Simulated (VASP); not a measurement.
# MgS (I4/mmm) in VASP: single point with PBEsol

Aim: the single point of MgS with PBEsol.

Everything below comes from runs of VASP 6.6.1. Logs are shortened: lines on timing, memory, paths and dates and some standing lists are left out, and cuts for length are marked.

### Step 1. The cell of the first run

Symmetry: I4/mmm, No. 139, tetragonal system. The conventional cell has a = 3.622 Å, b = 3.622 Å, c = 5.229 Å, α = 90.00°, β = 90.00°, γ = 90.00°. Within 3.4 Å of Mg (site symmetry 4/mmm) lie 6 S at 2.56 to 2.61 Å. Within 3.4 Å of S (site symmetry 4/mmm) lie 6 Mg at 2.56 to 2.61 Å.

### Step 2. Single point, PBEsol

INCAR

```
SYSTEM = MgS
PREC     = Accurate       ! precision mode
ENCUT    = 600            ! plane-wave cutoff, eV
EDIFF    = 1E-6           ! SCF threshold, eV
ISMEAR   = 0              ! smearing method
SIGMA    = 0.02           ! smearing width, eV
LREAL    = .False.        ! projectors in reciprocal space
LASPH    = .True.         ! aspherical terms in the spheres
NELM     = 120            ! most SCF steps
ALGO     = Normal         ! electronic algorithm
ISIF     = 2              ! what is computed and relaxed
LWAVE    = .False.        ! write WAVECAR
LCHARG   = .False.        ! write CHGCAR
GGA      = PS             ! functional
NBANDS   = 16             ! bands
GGA_COMPAT= .False.
```

KPOINTS

```
Automatic mesh
0
Gamma
  6 6 6
  0 0 0
```

POSCAR

```
MgS
1.0
    3.6224389885      0.0000000000      0.0000000000
    0.0000000000      3.6224389885      0.0000000000
    0.0000000000      0.0000000000      5.2294459113
Mg S
2 2
Direct
    0.0000000000      0.0000000000      0.0000000000
    0.5000000000      0.5000000000      0.5000000000
    0.5000000000      0.5000000000      0.0000000000
    0.0000000000      0.0000000000      0.5000000000
```

Potentials or basis: VASP PAW PBE potentials, release 64 (Mg, S).

On the command line:

```
cat potpaw_PBE.64/Mg/POTCAR potpaw_PBE.64/S/POTCAR > POTCAR
mpirun -np 1 vasp_std > vasp.out
```

OUTCAR:

```text
SYSTEM = MgS
   PREC = Accurate
   ENCUT = 600
   EDIFF = 1E-6
   ISMEAR = 0
   LREAL = .False.
   LASPH = .True.
   NELM = 120
   ISIF = 2
   GGA = PS

 ion  position               nearest neighbor table
   1  0.000  0.000  0.000-   3 2.56   3 2.56   3 2.56   3 2.56   4 2.61   4 2.61
   2  0.500  0.500  0.500-   4 2.56   4 2.56   4 2.56   4 2.56   3 2.61   3 2.61
   3  0.500  0.500  0.000-   1 2.56   1 2.56   1 2.56   1 2.56   2 2.61   2 2.61
   4  0.000  0.000  0.500-   2 2.56   2 2.56   2 2.56   2 2.56   1 2.61   1 2.61

  LATTYP: Found a simple tetragonal cell.
 ALAT       =     3.6224389885
 C/A-ratio  =     1.4436256699

  Lattice vectors:

 A1 = (   3.6224389885,   0.0000000000,   0.0000000000)
 A2 = (   0.0000000000,   3.6224389885,   0.0000000000)
 A3 = (   0.0000000000,   0.0000000000,   5.2294459113)

Analysis of symmetry for initial positions (statically):
=====================================================================
 Subroutine PRICEL returns following result:

  LATTYP: Found a body centered tetragonal cell.
 ALAT       =     3.6224389885
 C/A-ratio  =     1.4436256699

  Lattice vectors:

 A1 = (   1.8112194942,  -1.8112194943,  -2.6147229557)
 A2 = (  -1.8112194942,   1.8112194943,  -2.6147229556)
 A3 = (   1.8112194942,   1.8112194942,   2.6147229556)

   2 primitive cells build up your supercell.

 Routine SETGRP: Setting up the symmetry group for a
 simple tetragonal supercell.

 Subroutine GETGRP returns: Found 16 space group operations
 (whereof 16 operations were pure point group operations)
 out of a pool of 16 trial point group operations.

The static configuration has the point symmetry D_4h.

Analysis of symmetry for dynamics (positions and initial velocities):
=====================================================================
 Subroutine PRICEL returns following result:

  LATTYP: Found a body centered tetragonal cell.
 ALAT       =     3.6224389885
 C/A-ratio  =     1.4436256699

  Lattice vectors:

 A1 = (   1.8112194942,  -1.8112194943,  -2.6147229557)
 A2 = (  -1.8112194942,   1.8112194943,  -2.6147229556)
 A3 = (   1.8112194942,   1.8112194942,   2.6147229556)

   2 primitive cells build up your supercell.

 Routine SETGRP: Setting up the symmetry group for a
 simple tetragonal supercell.

 Subroutine GETGRP returns: Found 16 space group operations
 (whereof 16 operations were pure point group operations)
 out of a pool of 16 trial point group operations.

The dynamic configuration has the point symmetry D_4h.

 Subroutine INISYM returns: Found 16 space group operations
 (whereof 16 operations are pure point group operations),
 and found     2 'primitive' translations

----------------------------------------------------------------------------------------

                                     Primitive cell

  volume of cell :      34.3106

  direct lattice vectors                    reciprocal lattice vectors
     1.811219494 -1.811219494 -2.614722956     0.276057099  0.000000000 -0.191224848
    -1.811219494  1.811219494 -2.614722956     0.000000000  0.276057099 -0.191224848
     1.811219494  1.811219494  2.614722956     0.276057099  0.276057099  0.000000000

  length of vectors
     3.660301661  3.660301661  3.660301661     0.335819095  0.335819095  0.390403694

  position of ions in fractional coordinates (direct lattice)
     0.000000000  0.000000000  0.000000000
     0.500000000  0.500000000  0.000000000

  ion indices of the primitive-cell ions
   primitive index   ion index
                 1           1
                 2           4

----------------------------------------------------------------------------------------

 KPOINTS: Automatic mesh

Automatic generation of k-mesh.
 Grid dimensions read from file:
 generate k-points for:    6    6    6

 Generating k-lattice:

  Cartesian coordinates                     Fractional coordinates (reciprocal lattice)
     0.046009517  0.000000000  0.000000000     0.166666667  0.000000000  0.000000000
     0.000000000  0.046009517  0.000000000     0.000000000  0.166666667  0.000000000
     0.000000000  0.000000000  0.031870808     0.000000000  0.000000000  0.166666667

  Length of vectors
     0.046009517  0.046009517  0.031870808

  Shift w.r.t. Gamma in fractional coordinates (k-lattice)
     0.000000000  0.000000000  0.000000000

 Subroutine IBZKPT returns following result:
 ===========================================

 Found     40 irreducible k-points:

 Following reciprocal coordinates:
            Coordinates               Weight
  0.000000  0.000000  0.000000      1.000000
  0.166667  0.000000  0.000000      4.000000
  0.333333  0.000000  0.000000      4.000000
  0.500000  0.000000  0.000000      2.000000
  0.166667  0.166667  0.000000      4.000000
  0.333333  0.166667  0.000000      8.000000
[... 16 lines left out ...]
  0.333333  0.000000  0.333333      8.000000
  0.500000  0.000000  0.333333      4.000000
 [... further k-points ...]
   k-points           NKPTS =     40   k-points in BZ     NKDIM =     40   number of bands    NBANDS=     16
   number of dos      NEDOS =    301   number of ions     NIONS =      4
   total plane-waves  NPLWV =  37800
   dimension x,y,z NGX =    30 NGY =   30 NGZ =   42
   dimension x,y,z NGXF=    60 NGYF=   60 NGZF=   84
   ions per type =               2   2
   NGX,Y,Z   is equivalent  to a cutoff of  13.77, 13.77, 13.35 a.u.
   NGXF,Y,Z  is equivalent  to a cutoff of  27.54, 27.54, 26.70 a.u.
 SYSTEM =  MgS
   PREC   = accura    normal or accurate (medium, high low for compatibility)
   ISTART =      0    job   : 0-new  1-cont  2-samecut
   ICHARG =      2    charge: 1-file 2-atom 10-const
   ISPIN  =      1    spin polarized calculation?
   LNONCOLLINEAR =      F non collinear calculations
   LSORBIT =      F    spin-orbit coupling
   LASPH  =      T    aspherical Exc in radial PAW
   ENCUT  =  600.0 eV  44.10 Ry    6.64 a.u.   7.23  7.23 10.44*2*pi/ulx,y,z
   NELM   =    120;   NELMIN=  2; NELMDL= -5     # of ELM steps
   EDIFF  = 0.1E-05   stopping-criterion for ELM
   LREAL  =      F    real-space projection
   EDIFFG = 0.1E-04   stopping-criterion for IOM
   NSW    =      0    number of steps for IOM
   IBRION =     -1    ionic relax: 0-MD 1-quasi-New 2-CG
   NFREE  =      0    steps in history (QN), initial steepest desc. (CG)
   ISIF   =      2    stress and relaxation
   ISYM   =      2    0-nonsym 1-usesym 2-fastsym
   POTIM  = 0.5000    time-step for ionic-motion
   TEBEG  =    0.0;   TEEND  =   0.0 temperature during run
   PSTRESS=    0.0 pullay stress
   NELECT =      16.0000    total number of electrons
   NUPDOWN=      -1.0000    fix difference up-down
   EMIN   =  10.00;   EMAX   =-10.00  energy-range for DOS
   EFERMI =   0.00;   METHOD = LEGACY
   ISMEAR =     0;   SIGMA  =   0.02  broadening in eV -4-tet -1-fermi 0-gaus
   EFERMI_NEDOS =   21; number of points for ismear=-14 and -15
   IALGO  =     38    algorithm
   IMIX   =      4    mixing-type and parameters
     AMIX     =   0.40;   BMIX     =  1.00
     AMIX_MAG =   1.60;   BMIX_MAG =  1.00
  volume/ion in A,a.u.               =      17.16       115.77
  Fermi-wavevector in a.u.,A,eV,Ry     =   1.007617  1.904120 13.813890  1.015292
  Thomas-Fermi vector in A             =   2.140433
   LORBIT       =      0    0 simple, 1 ext, 2 COOP (PROOUT), +10 PAW based schemes
   GGA     = PS    functional components
   LHFCALC =     F    Hartree Fock is set to
   AEXX    =    0.0000 exact exchange contribution
   IVDW    =     0    specifies the selected vdW correction
   LEPSILON=     F    determine dielectric tensor
   LRPA    =     F    only Hartree local field effects (RPA)
 non-spin polarized calculation
 Gauss-broadening in eV      SIGMA  =   0.02
  energy-cutoff  :      600.00
  volume of cell :       68.62
 maximum number of plane-waves:      2324
 NGX is ok and might be reduce to    30

 number of electron      15.9999999 magnetization

 Free energy of the ion-electron system (eV)
  ---------------------------------------------------
  ext. energy  EPLUGINS =         0.00000000
  ---------------------------------------------------
  free energy    TOTEN  =       -18.13959908 eV

  energy without entropy =      -18.13959908  energy(sigma->0) =      -18.13959908

 E-fermi :   4.0521     XC(G=0):  -9.9443

 val. band max:        3.9695779372   @ k =   0.0000   0.0000   0.0000
 cond. band min:       6.6352884583   @ k =   0.5000   0.5000   0.0000
 fundamental gap:      2.6657105211
 Fermi energy:         4.0521071919

 k-point     1 :       0.0000    0.0000    0.0000
  band No.  band energies     occupation
      1      -8.9236      2.00000
      2      -7.1856      2.00000
      3      -0.5053      2.00000
      4       2.2090      2.00000
      5       2.2090      2.00000
      6       3.8839      2.00000
[... 8 lines left out ...]
     15      14.1024      0.00000
     16      14.3973      0.00000

 k-point     2 :       0.1667    0.0000    0.0000
  band No.  band energies     occupation
      1      -8.7324      2.00000
      2      -7.1589      2.00000
      3      -0.2685      2.00000
      4       1.2330      2.00000
      5       2.3594      2.00000
      6       2.7220      2.00000
[... 8 lines left out ...]
     15      13.1671      0.00000
     16      13.9895      0.00000

 k-point     3 :       0.3333    0.0000    0.0000
  band No.  band energies     occupation
      1      -8.2205      2.00000
      2      -7.2174      2.00000
      3       0.0752      2.00000
      4       0.4189      2.00000
      5       1.0261      2.00000
      6       2.6717      2.00000
[... 8 lines left out ...]
     15      12.8628      0.00000
     16      13.0594      0.00000
[... 362 lines left out ...]
 k-point    23 :       0.3333    0.0000    0.3333
  band No.  band energies     occupation
      1      -7.9680      2.00000
      2      -7.4596      2.00000
      3      -0.6841      2.00000
      4      -0.0825      2.00000
      5       2.1848      2.00000
      6       2.9811      2.00000
[... 8 lines left out ...]
     15      13.4293      0.00000
     16      13.4450      0.00000

 k-point    24 :       0.5000    0.0000    0.3333
  band No.  band energies     occupation
      1      -7.5478      2.00000
      2      -7.5478      2.00000
      3      -0.9295      2.00000
      4      -0.9295      2.00000
      5       2.8534      2.00000
      6       2.8534      2.00000
[... 8 lines left out ...]
     15      14.3170      0.00000
     16      14.3170      0.00000

 [... further k-points ...]

------------------------ aborting loop because EDIFF is reached ----------------------------------------

  FORCE on cell =-STRESS in cart. coord.  units (eV):
  Direction    XX          YY          ZZ          XY          YZ          ZX
  --------------------------------------------------------------------------------------
  -------------------------------------------------------------------------------------
  Total        0.7662301      0.7662301     -0.2835914      0.0000000      0.0000000      0.0000000
  in kB       17.8900660     17.8900660     -6.6213398      0.0000000      0.0000000      0.0000000
  external PRESSURE =       9.7195974 kB  Pullay stress =       0.0000000 kB

 VOLUME and BASIS-vectors are now :
 -----------------------------------------------------------------------------
  energy-cutoff  :      600.00
  volume of cell :       68.62
      direct lattice vectors                 reciprocal lattice vectors
     3.622438988  0.000000000  0.000000000     0.276057099  0.000000000  0.000000000
     0.000000000  3.622438988  0.000000000     0.000000000  0.276057099  0.000000000
     0.000000000  0.000000000  5.229445911     0.000000000  0.000000000  0.191224848

 POSITION                                       TOTAL-FORCE (eV/Angst)
 -----------------------------------------------------------------------------------
      0.00000      0.00000      0.00000        -0.000000     -0.000000     -0.000000
      1.81122      1.81122      2.61472        -0.000000     -0.000000     -0.000000
      1.81122      1.81122      0.00000         0.000000      0.000000      0.000000
      0.00000      0.00000      2.61472        -0.000000     -0.000000     -0.000000
 -----------------------------------------------------------------------------------
    total drift:                                0.000000      0.000000      0.000000

  FREE ENERGIE OF THE ION-ELECTRON SYSTEM (eV)
  ---------------------------------------------------
  free  energy   TOTEN  =       -18.1395990838 eV

  energy  without entropy=      -18.1395990838  energy(sigma->0) =      -18.13959908
```

It took 30 s on 1 thread of Intel Xeon (Emerald Rapids), shared host; peak memory 0.21 GiB.

Results:

```
Free energy            : -18.1396 eV
Pressure               : 1.0 GPa
Band gap on the k mesh : 2.67 eV
```

Levels at points of the mesh, in eV from the valence-band top:
```
           k point  band 6  band 7  band 8  band 9  band 10  band 11
(0.00, 0.00, 0.00)   -0.09   -0.09    0.00    2.78     3.74     4.15
(0.50, 0.00, 0.00)   -2.50   -0.69   -0.69    5.64     5.64     7.63
(0.50, 0.50, 0.00)   -1.95   -1.77   -1.77    2.67     2.67     4.08
(0.00, 0.00, 0.50)   -1.05   -1.05   -1.05    4.94     4.94     5.37
(0.50, 0.00, 0.50)   -0.72   -0.65   -0.65    4.37     4.37     6.70
(0.50, 0.50, 0.50)   -3.49   -2.43   -2.43    5.13     5.13     7.71
```

Caveat: the PAW data sets were made with another functional, which shifts forces and pressure a little. A k mesh can miss the band edges.
